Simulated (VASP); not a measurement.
Wanted: the native input for a VASP 6.6.1 run.

- Task: single point
- Functional: PBE
- Potentials or basis: VASP PAW PBE potentials, release 64 (Ti_sv, Co)
- Cutoff: 520 eV
- k mesh: 16 × 16 × 16
- Occupations: gaussian, width 0.15 eV
- Spin: collinear spin, ferromagnetic start
- Starting moments: [0.0, 0.6] μB
- Dipole correction: no
- Further INCAR settings: ALGO = Normal; EDIFF = 1e-06; NBANDS = 22

The structure of TiCo lies in POSCAR:

```
TiCo
1.0
    2.9861109900      0.0000000000      0.0000000000
    0.0000000000      3.1652776494      0.0000000000
    0.0000000000      0.0000000000      2.9861109900
Ti Co
1 1
Direct
    0.0000000000      0.0000000000      0.0000000000
    0.5000000000      0.5000000000      0.5000000000
```

This cell differs from its parent crystal: strain +0.0600 x Voigt [0, 1, 0, 0, 0, 0].

One way to write it, as run:

INCAR

```
SYSTEM = TiCo
PREC = Accurate
ENCUT = 520
EDIFF = 1E-6
ISMEAR = 0
SIGMA = 0.15
LREAL = .FALSE.
LASPH = .TRUE.
NELM = 150
ALGO = Normal
ISIF = 2
LWAVE = .FALSE.
LCHARG = .FALSE.
ISPIN = 2
MAGMOM = 0 0.6
LORBIT = 11
LMAXMIX = 4
GGA = PE
NBANDS = 22
```

KPOINTS

```
Automatic mesh
0
G
  16 16 16
  0 0 0
```

Potentials or basis: VASP PAW PBE potentials, release 64 (Ti_sv, Co).

Command:

```bash
$ cat potpaw_PBE.64/Ti_sv/POTCAR potpaw_PBE.64/Co/POTCAR > POTCAR
$ mpirun -np 1 vasp_std > vasp.out
```

It gave:

The pressure is -9.1 GPa and the net moment is 0.84 μB per cell. The site moments are Ti -0.07; Co +0.99 μB and the valence electrons inside the program's atomic spheres are Ti 10.21; Co 8.20.

Caveat: the cell differs from its parent crystal (strain +0.0600 x Voigt [0, 1, 0, 0, 0, 0]); the stress differs along the axes, from -13 to -7 GPa.

Wall time 5.3 min on 1 thread of Intel(R) Xeon(R) Platinum 8488C (Sapphire Rapids), with other jobs on the host, peak memory 0.46 GiB.
